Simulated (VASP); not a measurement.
# FeRe (P-6m2) in VASP: single point with LDA

Aim: the single point of FeRe with LDA.

All numbers are computed with VASP 6.6.1; they aren't measurements. Logs are shortened: lines on timing, memory, paths and dates and some standing lists are left out, and cuts for length are marked.

## Step 1: The cell of the first run

It takes space group P-6m2 (No. 187, hexagonal). The conventional cell has a = 2.689 Å, b = 2.689 Å, c = 4.140 Å, α = 90.00°, β = 90.00°, γ = 120.00°. Within 3.4 Å of Fe (site symmetry -6m2) lie 6 Re at 2.59 Å and 6 Fe at 2.69 Å. Within 3.4 Å of Re (site symmetry -6m2) lie 6 Fe at 2.59 Å and 6 Re at 2.69 Å.

## Step 2: Single point, LDA, collinear spin, ferromagnetic start

Input file INCAR:

```
SYSTEM = FeRe
ALGO = Normal ; EDIFF = 1E-6
ENCUT = 600 ; GGA_COMPAT = .FALSE.
ISIF = 2 ; ISMEAR = -1
ISPIN = 2 ; LASPH = .TRUE.
LCHARG = .FALSE. ; LMAXMIX = 4
LORBIT = 11 ; LREAL = .FALSE.
LWAVE = .FALSE. ; MAGMOM = 3 1.5
NBANDS = 18 ; NELM = 200
PREC = Accurate ; SIGMA = 0.1
```

Input file KPOINTS:

```
k-points
0
G
  11 11 6
  0 0 0
```

Input file POSCAR:

```
FeRe
1.0
    2.6887134566      0.0000000000      0.0000000000
   -1.3443567283      2.3284941569      0.0000000000
    0.0000000000      0.0000000000      4.1399290000
Fe Re
1 1
Direct
    0.6666666667      0.3333333333      0.5000000000
    0.3333333333      0.6666666667      0.0000000000
```

Potentials or basis: VASP PAW LDA potentials, release 64 (Fe, Re).

On the command line:

```console
> cat potpaw_LDA.64/Fe/POTCAR potpaw_LDA.64/Re/POTCAR > POTCAR
> mpirun -np 1 vasp_std > vasp.out
```

OUTCAR:

```text
SYSTEM = FeRe
   EDIFF = 1E-6
   ENCUT = 600
   ISIF = 2
   ISMEAR = -1
   ISPIN = 2
   LASPH = .TRUE.
   LORBIT = 11
   LREAL = .FALSE.
   NELM = 200
   PREC = Accurate

 ion  position               nearest neighbor table
   1  0.667  0.333  0.500-   2 2.59   2 2.59   2 2.59   2 2.59   2 2.59   2 2.59
   2  0.333  0.667  0.000-   1 2.59   1 2.59   1 2.59   1 2.59   1 2.59   1 2.59

  LATTYP: Found a hexagonal cell.
 ALAT       =     2.6887134566
 C/A-ratio  =     1.5397434746

  Lattice vectors:

 A1 = (   2.6887134566,   0.0000000000,   0.0000000000)
 A2 = (  -1.3443567283,   2.3284941569,   0.0000000000)
 A3 = (   0.0000000000,   0.0000000000,   4.1399290000)

Analysis of symmetry for initial positions (statically):
=====================================================================
 Subroutine PRICEL returns:
 Original cell was already a primitive cell.

 Routine SETGRP: Setting up the symmetry group for a
 hexagonal supercell.

 Subroutine GETGRP returns: Found 12 space group operations
 (whereof 12 operations were pure point group operations)
 out of a pool of 24 trial point group operations.

The static configuration has the point symmetry D_3h.

Analysis of symmetry for dynamics (positions and initial velocities):
=====================================================================
 Subroutine PRICEL returns:
 Original cell was already a primitive cell.

 Routine SETGRP: Setting up the symmetry group for a
 hexagonal supercell.

 Subroutine GETGRP returns: Found 12 space group operations
 (whereof 12 operations were pure point group operations)
 out of a pool of 24 trial point group operations.

The dynamic configuration has the point symmetry D_3h.

Analysis of structural, dynamic, and magnetic symmetry:
=====================================================================
 Subroutine PRICEL returns:
 Original cell was already a primitive cell.

 Routine SETGRP: Setting up the symmetry group for a
 hexagonal supercell.

 Subroutine GETGRP returns: Found 12 space group operations
 (whereof 12 operations were pure point group operations)
 out of a pool of 24 trial point group operations.

The overall configuration has the point symmetry D_3h.

 Subroutine INISYM returns: Found 12 space group operations
 (whereof 12 operations are pure point group operations),
 and found     1 'primitive' translations

----------------------------------------------------------------------------------------

                                     Primitive cell

  volume of cell :      25.9187

  direct lattice vectors                    reciprocal lattice vectors
     2.688713457  0.000000000  0.000000000     0.371925092  0.214731052  0.000000000
    -1.344356728  2.328494157  0.000000000     0.000000000  0.429462104  0.000000000
     0.000000000  0.000000000  4.139929000     0.000000000  0.000000000  0.241550036

  length of vectors
     2.688713457  2.688713457  4.139929000     0.429462104  0.429462104  0.241550036

  position of ions in fractional coordinates (direct lattice)
     0.666666667  0.333333333  0.500000000
     0.333333333  0.666666667  0.000000000

  ion indices of the primitive-cell ions
   primitive index   ion index
                 1           1
                 2           2

----------------------------------------------------------------------------------------

 KPOINTS: k-points

Automatic generation of k-mesh.
 Grid dimensions read from file:
 generate k-points for:   11   11    6

 Generating k-lattice:

  Cartesian coordinates                     Fractional coordinates (reciprocal lattice)
     0.033811372  0.019521005  0.000000000     0.090909091 -0.000000000  0.000000000
     0.000000000  0.039042009  0.000000000     0.000000000  0.090909091  0.000000000
     0.000000000  0.000000000  0.040258339     0.000000000  0.000000000  0.166666667

  Length of vectors
     0.039042009  0.039042009  0.040258339

  Shift w.r.t. Gamma in fractional coordinates (k-lattice)
     0.000000000  0.000000000  0.000000000

 Subroutine IBZKPT returns following result:
 ===========================================

 Found     64 irreducible k-points:

 Following reciprocal coordinates:
            Coordinates               Weight
  0.000000  0.000000  0.000000      1.000000
  0.090909  0.000000  0.000000      6.000000
  0.181818 -0.000000  0.000000      6.000000
  0.272727 -0.000000  0.000000      6.000000
  0.363636  0.000000  0.000000      6.000000
  0.454545 -0.000000  0.000000      6.000000
[... 16 lines left out ...]
  0.090909  0.090909  0.166667     12.000000
  0.181818  0.090909  0.166667     24.000000
 [... further k-points ...]
   k-points           NKPTS =     64   k-points in BZ     NKDIM =     64   number of bands    NBANDS=     18
   number of dos      NEDOS =    301   number of ions     NIONS =      2
   total plane-waves  NPLWV =  20736
   dimension x,y,z NGX =    24 NGY =   24 NGZ =   36
   dimension x,y,z NGXF=    48 NGYF=   48 NGZF=   72
   ions per type =               1   1
   NGX,Y,Z   is equivalent  to a cutoff of  14.84, 14.84, 14.46 a.u.
   NGXF,Y,Z  is equivalent  to a cutoff of  29.68, 29.68, 28.91 a.u.
 SYSTEM =  FeRe
   PREC   = accura    normal or accurate (medium, high low for compatibility)
   ISTART =      0    job   : 0-new  1-cont  2-samecut
   ICHARG =      2    charge: 1-file 2-atom 10-const
   ISPIN  =      2    spin polarized calculation?
   LNONCOLLINEAR =      F non collinear calculations
   LSORBIT =      F    spin-orbit coupling
   LASPH  =      T    aspherical Exc in radial PAW
   ENCUT  =  600.0 eV  44.10 Ry    6.64 a.u.   5.37  5.37  8.27*2*pi/ulx,y,z
   NELM   =    200;   NELMIN=  2; NELMDL= -5     # of ELM steps
   EDIFF  = 0.1E-05   stopping-criterion for ELM
   LREAL  =      F    real-space projection
   EDIFFG = 0.1E-04   stopping-criterion for IOM
   NSW    =      0    number of steps for IOM
   IBRION =     -1    ionic relax: 0-MD 1-quasi-New 2-CG
   NFREE  =      0    steps in history (QN), initial steepest desc. (CG)
   ISIF   =      2    stress and relaxation
   ISYM   =      2    0-nonsym 1-usesym 2-fastsym
   POTIM  = 0.5000    time-step for ionic-motion
   TEBEG  =    0.0;   TEEND  =   0.0 temperature during run
   PSTRESS=    0.0 pullay stress
   NELECT =      15.0000    total number of electrons
   NUPDOWN=      -1.0000    fix difference up-down
   EMIN   =  10.00;   EMAX   =-10.00  energy-range for DOS
   EFERMI =   0.00;   METHOD = LEGACY
   ISMEAR =    -1;   SIGMA  =   0.10  broadening in eV -4-tet -1-fermi 0-gaus
   EFERMI_NEDOS =   21; number of points for ismear=-14 and -15
   IALGO  =     38    algorithm
   IMIX   =      4    mixing-type and parameters
     AMIX     =   0.40;   BMIX     =  1.00
     AMIX_MAG =   1.60;   BMIX_MAG =  1.00
  volume/ion in A,a.u.               =      12.96        87.45
  Fermi-wavevector in a.u.,A,eV,Ry     =   1.364272  2.578101 25.323693  1.861239
  Thomas-Fermi vector in A             =   2.490603
   LORBIT       =     11    0 simple, 1 ext, 2 COOP (PROOUT), +10 PAW based schemes
   GGA     = CA    functional components
   LHFCALC =     F    Hartree Fock is set to
   AEXX    =    0.0000 exact exchange contribution
   IVDW    =     0    specifies the selected vdW correction
   LEPSILON=     F    determine dielectric tensor
   LRPA    =     F    only Hartree local field effects (RPA)
 spin polarized calculation
  energy-cutoff  :      600.00
  volume of cell :       25.92
 maximum number of plane-waves:       887
 NGX is ok and might be reduce to    24

 number of electron      14.9999999 magnetization       0.0010735

 Free energy of the ion-electron system (eV)
  ---------------------------------------------------
  ext. energy  EPLUGINS =         0.00000000
  ---------------------------------------------------
  free energy    TOTEN  =       -22.98129629 eV

  energy without entropy =      -22.90589190  energy(sigma->0) =      -22.94359410

 E-fermi :   6.9754     XC(G=0): -13.6907

 val. band max:        6.9753801375   @ k =   0.1818  -0.0000   0.0000
 cond. band min:       6.9755210139   @ k =   0.1818  -0.0000   0.0000
 fundamental gap:      0.0001408765
 Fermi energy:         6.9754288075

 spin component 1

 k-point     1 :       0.0000    0.0000    0.0000
  band No.  band energies     occupation
      1      -2.3338      1.00000
      2       1.2819      1.00000
      3       5.3574      1.00000
      4       5.3574      1.00000
      5       5.8225      0.99999
      6       6.0970      0.99985
[... 10 lines left out ...]
     17      28.9295      0.00000
     18      28.9295      0.00000
[... 463 lines left out ...]
 k-point    24 :       0.1818    0.0909    0.1667
  band No.  band energies     occupation
      1      -0.0398      1.00000
      2       2.6013      1.00000
      3       3.7694      1.00000
      4       4.0342      1.00000
      5       5.3851      1.00000
      6       5.7310      1.00000
[... 10 lines left out ...]
     17      27.1649      0.00000
     18      28.6652      0.00000

 [... further k-points ...]

 spin component 2

 k-point     1 :       0.0000    0.0000    0.0000
  band No.  band energies     occupation
      1      -2.3338      1.00000
      2       1.2820      1.00000
      3       5.3577      1.00000
      4       5.3577      1.00000
      5       5.8233      0.99999
      6       6.0980      0.99985
[... 10 lines left out ...]
     17      28.9298      0.00000
     18      28.9298      0.00000
[... 463 lines left out ...]
 k-point    24 :       0.1818    0.0909    0.1667
  band No.  band energies     occupation
      1      -0.0397      1.00000
      2       2.6014      1.00000
      3       3.7695      1.00000
      4       4.0344      1.00000
      5       5.3858      1.00000
      6       5.7319      1.00000
[... 10 lines left out ...]
     17      27.1649      0.00000
     18      28.6652      0.00000

 [... further k-points ...]

------------------------ aborting loop because EDIFF is reached ----------------------------------------

  FORCE on cell =-STRESS in cart. coord.  units (eV):
  Direction    XX          YY          ZZ          XY          YZ          ZX
  --------------------------------------------------------------------------------------
  -------------------------------------------------------------------------------------
  Total       -3.1178782     -3.1178782     -2.8459680      0.0000000      0.0000000     -0.0000000
  in kB     -192.7334798   -192.7334798   -175.9251901      0.0000000      0.0000000     -0.0000000
  external PRESSURE =    -187.1307166 kB  Pullay stress =       0.0000000 kB

 VOLUME and BASIS-vectors are now :
 -----------------------------------------------------------------------------
  energy-cutoff  :      600.00
  volume of cell :       25.92
      direct lattice vectors                 reciprocal lattice vectors
     2.688713457  0.000000000  0.000000000     0.371925092  0.214731052  0.000000000
    -1.344356728  2.328494157  0.000000000     0.000000000  0.429462104  0.000000000
     0.000000000  0.000000000  4.139929000     0.000000000  0.000000000  0.241550036

 POSITION                                       TOTAL-FORCE (eV/Angst)
 -----------------------------------------------------------------------------------
      1.34436      0.77616      2.06996         0.000000      0.000000      0.000000
     -0.00000      1.55233      0.00000        -0.000000     -0.000000      0.000000
 -----------------------------------------------------------------------------------
    total drift:                               -0.000000      0.000000      0.000000

  FREE ENERGIE OF THE ION-ELECTRON SYSTEM (eV)
  ---------------------------------------------------
  free  energy   TOTEN  =       -22.9812962947 eV

  energy  without entropy=      -22.9058918979  energy(sigma->0) =      -22.94359410

 total charge

# of ion       s       p       d       tot
------------------------------------------
    1        0.472   0.560   6.322   7.353
    2        0.657   0.667   4.875   6.199
--------------------------------------------------
tot          1.128   1.227  11.197  13.552

 magnetization (x)

# of ion       s       p       d       tot
------------------------------------------
    1       -0.000  -0.000   0.001   0.001
    2       -0.000  -0.000  -0.000  -0.000
--------------------------------------------------
tot         -0.000  -0.000   0.001   0.001
```

Run time: 60 s. Hardware: 1 thread of Intel Xeon 8481C, shared host; peak memory 0.2 GiB.

What came out:

| Item | Value |
| --- | --- |
| Free energy | -22.9813 eV |
| Pressure | -18.7 GPa |
| Net moment | 0.00 μB per cell |
| Valence electrons inside the program's atomic spheres | Fe 7.35; Re 6.20 |

Caveat: the cell stands under tension; the moments typed at the start vanished in this run; spin-orbit coupling is left out, which moves the levels of the heavy elements.
